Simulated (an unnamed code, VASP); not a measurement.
**Rb: VASP beside the unnamed code**

```
Rb
1.0
    -2.68596    2.68596    2.68596
     2.68596   -2.68596    2.68596
     2.68596    2.68596   -2.68596
Rb
1
Direct
  0.00000 0.00000 0.00000
```

Alike in both runs: task single point; functional LDA; k mesh 8 × 8 × 8; occupations fermi-dirac, width 0.2 eV; no spin polarisation.

|  | VASP | unnamed code |
| --- | --- | --- |
| version | VASP 6.6.1 | unnamed code |
| potentials or method | VASP PAW LDA potentials, release 64 (Rb_sv), cutoff 520 eV | plane waves (420 eV) with PAW, scalar-relativistic |
| valence electrons in the cell | 9 | 9 |

```csv
,VASP,unnamed code,unnamed code less VASP
pressure (GPa),0.0,0.0,0.00
```

LDA's correlation is that of Perdew and Zunger in VASP and of Perdew and Wang (1992) in the unnamed code.

Run times:

- unnamed code: 0.7 s of wall time on 2 threads of an Arm Neoverse V2, started by `dft run input.yaml --threads 2 --pin off --max-ram 5120MiB --backend cpu --events-out ev --progress --plain --runs-dir out`.

Each time is that of a single run on a shared host, so it is rough. A run may also have computed things that aren't shown. The unnamed code was a development build. These times show the scale of the cost.
